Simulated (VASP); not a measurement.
# ZnO in VASP: a series of runs

The runs below take ZnO through single point, with LDA.

All numbers are computed with VASP 6.6.1; they aren't measurements. Logs are shortened: lines on timing, memory, paths and dates and some standing lists are left out, and cuts for length are marked.

## Step 1: The cell of the first run

The cell holds a slab with vacuum, 2 atoms: a = 3.037 Å, b = 3.037 Å, c = 28.000 Å, α = 90.00°, β = 90.00°, γ = 120.00°.

## Step 2: Single point, LDA

File INCAR:

```
SYSTEM = ZnO
  PREC = Accurate
  ENCUT = 520
  EDIFF = 1E-6
  ISMEAR = 0
  SIGMA = 0.02
  LREAL = .FALSE.
  LASPH = .TRUE.
  NELM = 120
  ALGO = Normal
  ISIF = 2
  LWAVE = .FALSE.
  LCHARG = .FALSE.
  LDIPOL = .TRUE.
  IDIPOL = 3
  DIPOL = 0.5 0.5 0.500
  NBANDS = 16
  GGA_COMPAT = .FALSE.
  NELMDL = -8
```

File KPOINTS:

```
regular mesh
0
G
  12 12 1
  0 0 0
```

File POSCAR:

```
ZnO
1.0
    3.0370000000      0.0000000000      0.0000000000
   -1.5185000000      2.6301191513      0.0000000000
    0.0000000000      0.0000000000     28.0000000000
Zn O
1 1
Direct
    0.3333333333      0.6666666667      0.5076607143
    0.6666666667      0.3333333333      0.4923392857
```

Potentials or basis: VASP PAW LDA potentials, release 64 (Zn, O).

The run is started by

```
$ cat potpaw_LDA.64/Zn/POTCAR potpaw_LDA.64/O/POTCAR > POTCAR
$ mpirun -np 1 vasp_std > vasp.out
```

OUTCAR:

```text
SYSTEM = ZnO
   PREC = Accurate
   ENCUT = 520
   EDIFF = 1E-6
   ISMEAR = 0
   LREAL = .FALSE.
   LASPH = .TRUE.
   NELM = 120
   ISIF = 2
   NELMDL = -8

 ion  position               nearest neighbor table
   1  0.333  0.667  0.508-   2 1.81   2 1.81   2 1.81
   2  0.667  0.333  0.492-   1 1.81   1 1.81   1 1.81

  LATTYP: Found a hexagonal cell.
 ALAT       =     3.0370000000
 C/A-ratio  =     9.2196246296

  Lattice vectors:

 A1 = (   3.0370000000,   0.0000000000,   0.0000000000)
 A2 = (  -1.5185000000,   2.6301191513,   0.0000000000)
 A3 = (   0.0000000000,   0.0000000000,  28.0000000000)

Analysis of symmetry for initial positions (statically):
=====================================================================
 Subroutine PRICEL returns:
 Original cell was already a primitive cell.

 Routine SETGRP: Setting up the symmetry group for a
 hexagonal supercell.

 Subroutine GETGRP returns: Found  6 space group operations
 (whereof  6 operations were pure point group operations)
 out of a pool of 24 trial point group operations.

The static configuration has the point symmetry C_3v.

Analysis of symmetry for dynamics (positions and initial velocities):
=====================================================================
 Subroutine PRICEL returns:
 Original cell was already a primitive cell.

 Routine SETGRP: Setting up the symmetry group for a
 hexagonal supercell.

 Subroutine GETGRP returns: Found  6 space group operations
 (whereof  6 operations were pure point group operations)
 out of a pool of 24 trial point group operations.

The dynamic configuration has the point symmetry C_3v.

 Subroutine INISYM returns: Found  6 space group operations
 (whereof  6 operations are pure point group operations),
 and found     1 'primitive' translations

----------------------------------------------------------------------------------------

                                     Primitive cell

  volume of cell :     223.6548

  direct lattice vectors                    reciprocal lattice vectors
     3.037000000  0.000000000  0.000000000     0.329272308  0.190105456  0.000000000
    -1.518500000  2.630119151  0.000000000     0.000000000  0.380210912  0.000000000
     0.000000000  0.000000000 28.000000000     0.000000000  0.000000000  0.035714286

  length of vectors
     3.037000000  3.037000000 28.000000000     0.380210912  0.380210912  0.035714286

  position of ions in fractional coordinates (direct lattice)
     0.333333333  0.666666667  0.507660714
     0.666666667  0.333333333  0.492339286

  ion indices of the primitive-cell ions
   primitive index   ion index
                 1           1
                 2           2

----------------------------------------------------------------------------------------

 KPOINTS: regular mesh

Automatic generation of k-mesh.
 Grid dimensions read from file:
 generate k-points for:   12   12    1

 Generating k-lattice:

  Cartesian coordinates                     Fractional coordinates (reciprocal lattice)
     0.027439359  0.015842121  0.000000000     0.083333333  0.000000000  0.000000000
     0.000000000  0.031684243  0.000000000     0.000000000  0.083333333  0.000000000
     0.000000000  0.000000000  0.035714286     0.000000000  0.000000000  1.000000000

  Length of vectors
     0.031684243  0.031684243  0.035714286

  Shift w.r.t. Gamma in fractional coordinates (k-lattice)
     0.000000000  0.000000000  0.000000000

 Subroutine IBZKPT returns following result:
 ===========================================

 Found     19 irreducible k-points:

 Following reciprocal coordinates:
            Coordinates               Weight
  0.000000  0.000000  0.000000      1.000000
  0.083333  0.000000  0.000000      6.000000
  0.166667  0.000000  0.000000      6.000000
  0.250000  0.000000  0.000000      6.000000
  0.333333  0.000000  0.000000      6.000000
  0.416667  0.000000  0.000000      6.000000
[... 11 lines left out ...]
  0.333333  0.250000  0.000000     12.000000
  0.333333  0.333333  0.000000      2.000000
   k-points           NKPTS =     19   k-points in BZ     NKDIM =     19   number of bands    NBANDS=     16
   number of dos      NEDOS =    301   number of ions     NIONS =      2
   total plane-waves  NPLWV = 120960
   dimension x,y,z NGX =    24 NGY =   24 NGZ =  210
   dimension x,y,z NGXF=    48 NGYF=   48 NGZF=  420
   ions per type =               1   1
   NGX,Y,Z   is equivalent  to a cutoff of  13.14, 13.14, 12.47 a.u.
   NGXF,Y,Z  is equivalent  to a cutoff of  26.28, 26.28, 24.94 a.u.
 SYSTEM =  ZnO
   PREC   = accura    normal or accurate (medium, high low for compatibility)
   ISTART =      0    job   : 0-new  1-cont  2-samecut
   ICHARG =      2    charge: 1-file 2-atom 10-const
   ISPIN  =      1    spin polarized calculation?
   LNONCOLLINEAR =      F non collinear calculations
   LSORBIT =      F    spin-orbit coupling
   LASPH  =      T    aspherical Exc in radial PAW
   ENCUT  =  520.0 eV  38.22 Ry    6.18 a.u.   5.65  5.65 52.06*2*pi/ulx,y,z
   NELM   =    120;   NELMIN=  2; NELMDL= -8     # of ELM steps
   EDIFF  = 0.1E-05   stopping-criterion for ELM
   LREAL  =      F    real-space projection
   EDIFFG = 0.1E-04   stopping-criterion for IOM
   NSW    =      0    number of steps for IOM
   IBRION =     -1    ionic relax: 0-MD 1-quasi-New 2-CG
   NFREE  =      0    steps in history (QN), initial steepest desc. (CG)
   ISIF   =      2    stress and relaxation
   ISYM   =      2    0-nonsym 1-usesym 2-fastsym
   POTIM  = 0.5000    time-step for ionic-motion
   TEBEG  =    0.0;   TEEND  =   0.0 temperature during run
   PSTRESS=    0.0 pullay stress
   NELECT =      18.0000    total number of electrons
   NUPDOWN=      -1.0000    fix difference up-down
   EMIN   =  10.00;   EMAX   =-10.00  energy-range for DOS
   EFERMI =   0.00;   METHOD = LEGACY
   ISMEAR =     0;   SIGMA  =   0.02  broadening in eV -4-tet -1-fermi 0-gaus
   EFERMI_NEDOS =   21; number of points for ismear=-14 and -15
   IALGO  =     38    algorithm
   IMIX   =      4    mixing-type and parameters
     AMIX     =   0.40;   BMIX     =  1.00
     AMIX_MAG =   1.60;   BMIX_MAG =  1.00
  volume/ion in A,a.u.               =     111.83       754.65
  Fermi-wavevector in a.u.,A,eV,Ry     =   0.706816  1.335688  6.797315  0.499589
  Thomas-Fermi vector in A             =   1.792698
   LORBIT       =      0    0 simple, 1 ext, 2 COOP (PROOUT), +10 PAW based schemes
   GGA     = CA    functional components
   LHFCALC =     F    Hartree Fock is set to
   AEXX    =    0.0000 exact exchange contribution
   IVDW    =     0    specifies the selected vdW correction
   LEPSILON=     F    determine dielectric tensor
   LRPA    =     F    only Hartree local field effects (RPA)
 non-spin polarized calculation
 Gauss-broadening in eV      SIGMA  =   0.02
  energy-cutoff  :      520.00
  volume of cell :      223.65
 maximum number of plane-waves:      6063
 NGX is ok and might be reduce to    24
   NGX = 11   NGY = 11   NGZ =105

 number of electron      18.0000014 magnetization

 dipolmoment           0.000000      0.000000     -0.118426 electrons x Angstroem

 Free energy of the ion-electron system (eV)
  ---------------------------------------------------
  ext. energy  EPLUGINS =         0.00000000
  ---------------------------------------------------
  free energy    TOTEN  =        -9.40105280 eV

  energy without entropy =       -9.40105280  energy(sigma->0) =       -9.40105280

 E-fermi :  -4.3171     XC(G=0):  -1.6552

 val. band max:       -4.4656837053   @ k =   0.0000   0.0000   0.0000
 cond. band min:      -3.3534286089   @ k =   0.0000   0.0000   0.0000
 fundamental gap:      1.1122550964
 Fermi energy:        -4.3170791302

 k-point     1 :       0.0000    0.0000    0.0000
  band No.  band energies     occupation
      1     -22.9601      2.00000
      2     -11.6209      2.00000
      3     -11.6209      2.00000
      4     -10.3438      2.00000
      5      -9.7999      2.00000
      6      -9.7999      2.00000
[... 8 lines left out ...]
     15       1.9978      0.00000
     16       2.1643      0.00000

 k-point     2 :       0.0833    0.0000    0.0000
  band No.  band energies     occupation
      1     -22.9132      2.00000
      2     -11.6504      2.00000
      3     -11.5709      2.00000
      4     -10.3445      2.00000
      5      -9.8275      2.00000
      6      -9.8022      2.00000
[... 8 lines left out ...]
     15       2.1489      0.00000
     16       2.3109      0.00000

 k-point     3 :       0.1667    0.0000    0.0000
  band No.  band energies     occupation
      1     -22.7834      2.00000
      2     -11.7103      2.00000
      3     -11.4290      2.00000
      4     -10.3604      2.00000
      5      -9.8632      2.00000
      6      -9.8053      2.00000
[... 8 lines left out ...]
     15       2.5934      0.00000
     16       2.7552      0.00000

 k-point     4 :       0.2500    0.0000    0.0000
  band No.  band energies     occupation
      1     -22.6015      2.00000
      2     -11.7413      2.00000
      3     -11.2221      2.00000
      4     -10.3927      2.00000
      5      -9.8536      2.00000
      6      -9.7987      2.00000
[... 8 lines left out ...]
     15       3.3150      0.00000
     16       3.4992      0.00000
[... 229 lines left out ...]
 k-point    17 :       0.2500    0.2500    0.0000
  band No.  band energies     occupation
      1     -22.2284      2.00000
      2     -11.2680      2.00000
      3     -10.9362      2.00000
      4     -10.3997      2.00000
      5      -9.8070      2.00000
      6      -9.5532      2.00000
[... 8 lines left out ...]
     15       4.8099      0.00000
     16       5.7239      0.00000

 k-point    18 :       0.3333    0.2500    0.0000
  band No.  band energies     occupation
      1     -22.1596      2.00000
      2     -11.0496      2.00000
      3     -10.8191      2.00000
      4     -10.4053      2.00000
      5      -9.8423      2.00000
      6      -9.2950      2.00000
[... 8 lines left out ...]
     15       5.6409      0.00000
     16       6.3833      0.00000

 k-point    19 :       0.3333    0.3333    0.0000
  band No.  band energies     occupation
      1     -22.1353      2.00000
      2     -10.8912      2.00000
      3     -10.7452      2.00000
      4     -10.4666      2.00000
      5      -9.8892      2.00000
      6      -8.9971      2.00000
[... 8 lines left out ...]
     15       6.5301      0.00000
     16       6.6889      0.00000

------------------------ aborting loop because EDIFF is reached ----------------------------------------

 vacuum level on the upper side and lower side of the slab       (xc-potential included)        -1.324         1.308

  FORCE on cell =-STRESS in cart. coord.  units (eV):
  Direction    XX          YY          ZZ          XY          YZ          ZX
  --------------------------------------------------------------------------------------
  -------------------------------------------------------------------------------------
  Total        3.8131384      3.8131384     -0.3872818      0.0000000      0.0000000      0.0000000
  in kB       27.3158616     27.3158616     -2.7743381      0.0000000      0.0000000      0.0000000
  external PRESSURE =      17.2857950 kB  Pullay stress =       0.0000000 kB

 VOLUME and BASIS-vectors are now :
 -----------------------------------------------------------------------------
  energy-cutoff  :      520.00
  volume of cell :      223.65
      direct lattice vectors                 reciprocal lattice vectors
     3.037000000  0.000000000  0.000000000     0.329272308  0.190105456  0.000000000
    -1.518500000  2.630119151  0.000000000     0.000000000  0.380210912  0.000000000
     0.000000000  0.000000000 28.000000000     0.000000000  0.000000000  0.035714286

 POSITION                                       TOTAL-FORCE (eV/Angst)
 -----------------------------------------------------------------------------------
     -0.00000      1.75341     14.21450        -0.000000      0.000000     -0.865206
      1.51850      0.87671     13.78550         0.000000      0.000000      0.865206
 -----------------------------------------------------------------------------------
    total drift:                               -0.000000      0.000000     -0.002863

  FREE ENERGIE OF THE ION-ELECTRON SYSTEM (eV)
  ---------------------------------------------------
  free  energy   TOTEN  =        -9.4010528021 eV

  energy  without entropy=       -9.4010528021  energy(sigma->0) =       -9.40105280

 vacuum level on the upper side and lower side of the slab        -0.656         2.026
```

Wall time 70 s (1 thread of Intel Xeon 8481C, shared host); peak memory 0.3 GiB.

Results:

```
Free energy            : -9.4011 eV
Largest force          : 0.865 eV/Å
Band gap on the k mesh : 1.11 eV
```

Forces on the atoms (eV/Å):
```
Zn   0.000  0.000 -0.865
O    0.000  0.000  0.865
```

Levels at points of the mesh, in eV from the valence-band top:
```csv
k point,band 7,band 8,band 9,band 10,band 11,band 12
"(0.00, 0.00, 0.00)",-3.67,0.00,0.00,1.11,3.74,4.15
"(0.50, 0.00, 0.00)",-4.60,-2.00,-1.67,4.36,6.14,8.89
```

## Step 3: Single point, LDA

This run uses another cell than the first one.

File INCAR:

```
SYSTEM = ZnO
ALGO = Normal
DIPOL = 0.5 0.5 0.500
EDIFF = 1E-6
ENCUT = 520
GGA_COMPAT = .False.
IDIPOL = 3
ISIF = 2
ISMEAR = 0
LASPH = .True.
LCHARG = .True.
LDIPOL = .True.
LELF = .True.
LREAL = .False.
LVACPOTAV = .True.
LVHAR = .True.
LWAVE = .False.
NBANDS = 16
NELM = 120
NELMDL = -8
PREC = Accurate
SIGMA = 0.02
```

File KPOINTS:

```
k-points
0
Gamma
  12 12 1
  0 0 0
```

File POSCAR:

```
ZnO
1.0
    3.0780000000      0.0000000000      0.0000000000
   -1.5390000000      2.6656261928      0.0000000000
    0.0000000000      0.0000000000     28.0000000000
Zn O
1 1
Direct
    0.3333333333      0.6666666667      0.5153035714
    0.6666666667      0.3333333333      0.4846964286
```

Potentials or basis: VASP PAW LDA potentials, release 64 (Zn, O).

The run is started by

```
$ cat potpaw_LDA.64/Zn/POTCAR potpaw_LDA.64/O/POTCAR > POTCAR
$ mpirun -np 1 vasp_std > vasp.out
```

It took 90 s on 1 thread of Intel Xeon 8481C, shared host; peak memory 0.3 GiB.

The run converged. Its results:

- Free energy: -8.5287 eV
- Largest force: 3.473 eV/Å
- Band gap on the k mesh: 0.39 eV

Forces in eV/Å, atoms in the order of the input:
```
Zn   0.000  0.000 -3.473
O    0.000  0.000  3.473
```

Levels at points of the mesh, in eV from the valence-band top:
```csv
k point,band 5,band 6,band 7,band 8,band 9,band 10,band 11,band 12,band 13,band 14
"(0.00, 0.00, 0.00)",-5.33,-5.33,-3.65,0.00,0.00,0.39,3.42,3.93,4.85,5.90
"(0.50, 0.00, 0.00)",-5.21,-5.11,-4.03,-1.62,-1.00,2.90,4.87,8.57,8.64,9.15
```

Caveat: semilocal functionals underestimate gaps, and a narrow one can read as zero.
